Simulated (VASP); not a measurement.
# Cr (Im-3m) in VASP: single point with PBEsol

Aim: the single point of Cr with PBEsol.

Program: VASP 6.6.1. These are calculated values, not measurements. Logs are shortened: lines on timing, memory, paths and dates and some standing lists are left out, and cuts for length are marked.

### 1 The cell of the first run

The structure is cubic, space group Im-3m (No. 229). Conventional cell: a = 2.814 Å, b = 2.814 Å, c = 2.814 Å, α = 90.00°, β = 90.00°, γ = 90.00°. Within 3.2 Å of Cr (site symmetry m-3m) lie 14 Cr at 2.44 to 2.81 Å.

### 2 Single point, PBEsol

The input, POSCAR:

```
Cr
1.0
   -1.4070850488      1.4070850488      1.4070850488
    1.4070850488     -1.4070850488      1.4070850488
    1.4070850488      1.4070850488     -1.4070850488
Cr
1
Direct
    0.0000000000      0.0000000000      0.0000000000
```

The input, INCAR.step1:

```
SYSTEM = Cr
  PREC = Accurate
  ENCUT = 400
  EDIFF = 1E-6
  ISMEAR = 0
  SIGMA = 0.1
  LREAL = .False.
  LASPH = .True.
  NELM = 120
  ALGO = Normal
  ISIF = 2
  LWAVE = .False.
  LCHARG = .True.
  LMAXMIX = 4
  GGA = PS
  NBANDS = 12
  GGA_COMPAT = .False.
  NEDOS = 2001
  LORBIT = 11
```

The input, KPOINTS.step1:

```
Automatic mesh
0
Gamma
  20 20 20
  0 0 0
```

The input, INCAR.step2:

```
SYSTEM = Cr
  PREC = Accurate
  ENCUT = 400
  EDIFF = 1E-6
  ISMEAR = -5
  SIGMA = 0.1
  LREAL = .False.
  LASPH = .True.
  NELM = 120
  ALGO = Normal
  ISIF = 2
  LWAVE = .False.
  LCHARG = .False.
  LMAXMIX = 4
  GGA = PS
  LORBIT = 11
  NBANDS = 12
  NEDOS = 1001
  ICHARG = 11
  GGA_COMPAT = .False.
```

The input, KPOINTS.step2:

```
Automatic mesh
0
Gamma
  30 30 30
  0 0 0
```

Potentials or basis: VASP PAW PBE potentials, release 64 (Cr_pv).

On the command line:

```
$ cat potpaw_PBE.64/Cr_pv/POTCAR > POTCAR
$ cp INCAR.step1 INCAR
$ cp KPOINTS.step1 KPOINTS
$ mpirun -np 1 vasp_std > vasp.out
$ cp INCAR.step2 INCAR
$ cp KPOINTS.step2 KPOINTS
$ mpirun -np 1 vasp_std > vasp.out
```

OUTCAR:

```text
SYSTEM = Cr
   PREC = Accurate
   ENCUT = 400
   EDIFF = 1E-6
   ISMEAR = -5
   LREAL = .False.
   LASPH = .True.
   NELM = 120
   ISIF = 2
   GGA = PS
   LORBIT = 11
   ICHARG = 11

 ion  position               nearest neighbor table
   1  0.000  0.000  0.000-

  LATTYP: Found a body centered cubic cell.
 ALAT       =     2.8141700976

  Lattice vectors:

 A1 = (  -1.4070850488,   1.4070850488,   1.4070850488)
 A2 = (   1.4070850488,  -1.4070850488,   1.4070850488)
 A3 = (   1.4070850488,   1.4070850488,  -1.4070850488)

Analysis of symmetry for initial positions (statically):
=====================================================================
 Subroutine PRICEL returns:
 Original cell was already a primitive cell.

 Routine SETGRP: Setting up the symmetry group for a
 body centered cubic supercell.

 Subroutine GETGRP returns: Found 48 space group operations
 (whereof 48 operations were pure point group operations)
 out of a pool of 48 trial point group operations.

The static configuration has the point symmetry O_h .

Analysis of symmetry for dynamics (positions and initial velocities):
=====================================================================
 Subroutine PRICEL returns:
 Original cell was already a primitive cell.

 Routine SETGRP: Setting up the symmetry group for a
 body centered cubic supercell.

 Subroutine GETGRP returns: Found 48 space group operations
 (whereof 48 operations were pure point group operations)
 out of a pool of 48 trial point group operations.

The dynamic configuration has the point symmetry O_h .

 Subroutine INISYM returns: Found 48 space group operations
 (whereof 48 operations are pure point group operations),
 and found     1 'primitive' translations

----------------------------------------------------------------------------------------

                                     Primitive cell

  volume of cell :      11.1435

  direct lattice vectors                    reciprocal lattice vectors
    -1.407085049  1.407085049  1.407085049     0.000000000  0.355344548  0.355344548
     1.407085049 -1.407085049  1.407085049     0.355344548  0.000000000  0.355344548
     1.407085049  1.407085049 -1.407085049     0.355344548  0.355344548  0.000000000

  length of vectors
     2.437142795  2.437142795  2.437142795     0.502533078  0.502533078  0.502533078

  position of ions in fractional coordinates (direct lattice)
     0.000000000  0.000000000  0.000000000

  ion indices of the primitive-cell ions
   primitive index   ion index
                 1           1

----------------------------------------------------------------------------------------

 KPOINTS: Automatic mesh

Automatic generation of k-mesh.
 Grid dimensions read from file:
 generate k-points for:   30   30   30

 Generating k-lattice:

  Cartesian coordinates                     Fractional coordinates (reciprocal lattice)
     0.000000000  0.011844818  0.011844818     0.033333333  0.000000000  0.000000000
     0.011844818  0.000000000  0.011844818     0.000000000  0.033333333  0.000000000
     0.011844818  0.011844818  0.000000000     0.000000000  0.000000000  0.033333333

  Length of vectors
     0.016751103  0.016751103  0.016751103

  Shift w.r.t. Gamma in fractional coordinates (k-lattice)
     0.000000000  0.000000000  0.000000000

 TETIRR: Found  32549 inequivalent tetrahedra from   162000

 Subroutine IBZKPT returns following result:
 ===========================================

 Found    752 irreducible k-points:

 Following reciprocal coordinates:
            Coordinates               Weight
  0.000000  0.000000  0.000000      1.000000
  0.033333  0.000000  0.000000     12.000000
  0.066667  0.000000  0.000000     12.000000
  0.100000  0.000000  0.000000     12.000000
  0.133333  0.000000  0.000000     12.000000
  0.166667  0.000000  0.000000     12.000000
[... 16 lines left out ...]
  0.233333  0.033333  0.000000     48.000000
  0.266667  0.033333  0.000000     48.000000
 [... further k-points ...]
   k-points           NKPTS =    752   k-points in BZ     NKDIM =    752   number of bands    NBANDS=     12
   number of dos      NEDOS =   1001   number of ions     NIONS =      1
   total plane-waves  NPLWV =   4096
   dimension x,y,z NGX =    16 NGY =   16 NGZ =   16
   dimension x,y,z NGXF=    32 NGYF=   32 NGZF=   32
   ions per type =               1
   NGX,Y,Z   is equivalent  to a cutoff of  10.91, 10.91, 10.91 a.u.
   NGXF,Y,Z  is equivalent  to a cutoff of  21.83, 21.83, 21.83 a.u.
 SYSTEM =  Cr
   PREC   = accura    normal or accurate (medium, high low for compatibility)
   ISTART =      0    job   : 0-new  1-cont  2-samecut
   ICHARG =     11    charge: 1-file 2-atom 10-const
   ISPIN  =      1    spin polarized calculation?
   LNONCOLLINEAR =      F non collinear calculations
   LSORBIT =      F    spin-orbit coupling
   LASPH  =      T    aspherical Exc in radial PAW
   ENCUT  =  400.0 eV  29.40 Ry    5.42 a.u.   3.97  3.97  3.97*2*pi/ulx,y,z
   NELM   =    120;   NELMIN=  2; NELMDL=  0     # of ELM steps
   EDIFF  = 0.1E-05   stopping-criterion for ELM
   LREAL  =      F    real-space projection
   EDIFFG = 0.1E-04   stopping-criterion for IOM
   NSW    =      0    number of steps for IOM
   IBRION =     -1    ionic relax: 0-MD 1-quasi-New 2-CG
   NFREE  =      0    steps in history (QN), initial steepest desc. (CG)
   ISIF   =      2    stress and relaxation
   ISYM   =      2    0-nonsym 1-usesym 2-fastsym
   POTIM  = 0.5000    time-step for ionic-motion
   TEBEG  =    0.0;   TEEND  =   0.0 temperature during run
   PSTRESS=    0.0 pullay stress
   NELECT =      12.0000    total number of electrons
   NUPDOWN=      -1.0000    fix difference up-down
   EMIN   =  10.00;   EMAX   =-10.00  energy-range for DOS
   EFERMI =   0.00;   METHOD = LEGACY
   ISMEAR =    -5;   SIGMA  =   0.10  broadening in eV -4-tet -1-fermi 0-gaus
   EFERMI_NEDOS =   21; number of points for ismear=-14 and -15
   IALGO  =     38    algorithm
   IMIX   =      4    mixing-type and parameters
     AMIX     =   0.40;   BMIX     =  1.00
     AMIX_MAG =   1.60;   BMIX_MAG =  1.00
  volume/ion in A,a.u.               =      11.14        75.20
  Fermi-wavevector in a.u.,A,eV,Ry     =   1.678011  3.170982 38.310226  2.815722
  Thomas-Fermi vector in A             =   2.762176
   LORBIT       =     11    0 simple, 1 ext, 2 COOP (PROOUT), +10 PAW based schemes
   GGA     = PS    functional components
   LHFCALC =     F    Hartree Fock is set to
   AEXX    =    0.0000 exact exchange contribution
   IVDW    =     0    specifies the selected vdW correction
   LEPSILON=     F    determine dielectric tensor
   LRPA    =     F    only Hartree local field effects (RPA)
 non-spin polarized calculation
 Fermi weights with tetrahedron method with Bloechl corrections
  energy-cutoff  :      400.00
  volume of cell :       11.14
 maximum number of plane-waves:       236

 number of electron      12.0000017 magnetization

 Free energy of the ion-electron system (eV)
  ---------------------------------------------------
  ext. energy  EPLUGINS =         0.00000000
  ---------------------------------------------------
  free energy    TOTEN  =       -10.24353370 eV

  energy without entropy =      -10.24353370  energy(sigma->0) =      -10.24353370

 E-fermi :  11.3621     XC(G=0): -14.0476

 val. band max:       11.3578234952   @ k =   0.4333   0.1000   0.0000
 cond. band min:      11.3353492204   @ k =  -0.1667   0.2000   0.1333
 fundamental gap:     -0.0224742748
 Fermi energy:        11.3620740730

 k-point     1 :       0.0000    0.0000    0.0000
  band No.  band energies     occupation
      1     -31.1840      2.00000
      2     -31.1840      2.00000
      3     -31.1840      2.00000
      4       3.3288      2.00000
      5      10.3887      2.00000
      6      10.3887      2.00000
      7      10.3887      2.00000
      8      12.5119      0.00000
      9      12.5119      0.00000
     10      18.4688      0.00000
     11      33.9110      0.00000
     12      33.9110      0.00000

 k-point     2 :       0.0333    0.0000    0.0000
  band No.  band energies     occupation
      1     -31.1959      2.00000
      2     -31.1876      2.00000
      3     -31.1841      2.00000
      4       3.3796      2.00000
      5      10.3684      2.00000
      6      10.3858      2.00000
      7      10.4238      2.00000
      8      12.4881      0.00000
      9      12.5132      0.00000
     10      18.4687      0.00000
     11      33.8045      0.00000
     12      33.9125      0.00000

 k-point     3 :       0.0667    0.0000    0.0000
  band No.  band energies     occupation
      1     -31.2312      2.00000
      2     -31.1983      2.00000
      3     -31.1843      2.00000
      4       3.5307      2.00000
      5      10.3086      2.00000
      6      10.3748      2.00000
      7      10.5283      2.00000
      8      12.4225      0.00000
      9      12.5176      0.00000
     10      18.4687      0.00000
     11      33.4887      0.00000
     12      33.8646      0.00000
[... 286 lines left out ...]
 k-point    23 :       0.2333    0.0333    0.0000
  band No.  band energies     occupation
      1     -31.7196      2.00000
      2     -31.3478      2.00000
      3     -31.1917      2.00000
      4       5.7181      2.00000
      5       9.5211      2.00000
      6      10.0217      2.00000
      7      12.1382      0.00000
      8      12.1992      0.00000
      9      12.6538      0.00000
     10      18.4687      0.00000
     11      28.6342      0.00000
     12      31.5749      0.00000

 k-point    24 :       0.2667    0.0333    0.0000
  band No.  band energies     occupation
      1     -31.8254      2.00000
      2     -31.3820      2.00000
      3     -31.1923      2.00000
      4       6.1420      2.00000
      5       9.3552      2.00000
      6      10.0662      2.00000
      7      12.2121      0.00000
      8      12.6034      0.00000
      9      12.6966      0.00000
     10      18.4687      0.00000
     11      27.4045      0.00000
     12      30.9477      0.00000

 [... further k-points ...]

------------------------ aborting loop because EDIFF is reached ----------------------------------------

  FORCE on cell =-STRESS in cart. coord.  units (eV):
  Direction    XX          YY          ZZ          XY          YZ          ZX
  --------------------------------------------------------------------------------------
  -------------------------------------------------------------------------------------
  Total       -0.2245084     -0.2245084     -0.2245084     -0.0000000      0.0000000      0.0000000
  in kB      -32.2791530    -32.2791530    -32.2791530     -0.0000000      0.0000000      0.0000000
  external PRESSURE =     -32.2791530 kB  Pullay stress =       0.0000000 kB

 VOLUME and BASIS-vectors are now :
 -----------------------------------------------------------------------------
  energy-cutoff  :      400.00
  volume of cell :       11.14
      direct lattice vectors                 reciprocal lattice vectors
    -1.407085049  1.407085049  1.407085049     0.000000000  0.355344548  0.355344548
     1.407085049 -1.407085049  1.407085049     0.355344548  0.000000000  0.355344548
     1.407085049  1.407085049 -1.407085049     0.355344548  0.355344548  0.000000000

 POSITION                                       TOTAL-FORCE (eV/Angst)
 -----------------------------------------------------------------------------------
      0.00000      0.00000      0.00000         0.000000     -0.000000      0.000000
 -----------------------------------------------------------------------------------
    total drift:                                0.000000      0.000000     -0.000000

  FREE ENERGIE OF THE ION-ELECTRON SYSTEM (eV)
  ---------------------------------------------------
  free  energy   TOTEN  =       -10.2435337039 eV

  energy  without entropy=      -10.2435337039  energy(sigma->0) =      -10.24353370

 total charge

# of ion       s       p       d       tot
------------------------------------------
    1        0.444   6.435   4.256  11.134
```

Run time: 62 s. Hardware: 1 thread of Intel Xeon 8481C, shared host; peak memory 0.24 GiB.

What came out:

- Valence electrons inside the program's atomic spheres: Cr 11.13

Levels at points of the mesh, in eV from the Fermi level:
```csv
k point,band 4,band 5,band 6,band 7,band 8,band 9
"(0.00, 0.00, 0.00)",-8.03,-0.97,-0.97,-0.97,1.15,1.15
"(0.50, 0.00, 0.00)",-4.66,-2.61,1.17,1.18,1.52,3.00
"(0.50, 0.50, 0.50)",-4.59,-4.59,2.58,2.58,2.58,7.10
```

Caveat: the PAW data sets were made with another functional, which shifts forces and pressure a little; the run has no spin polarisation.
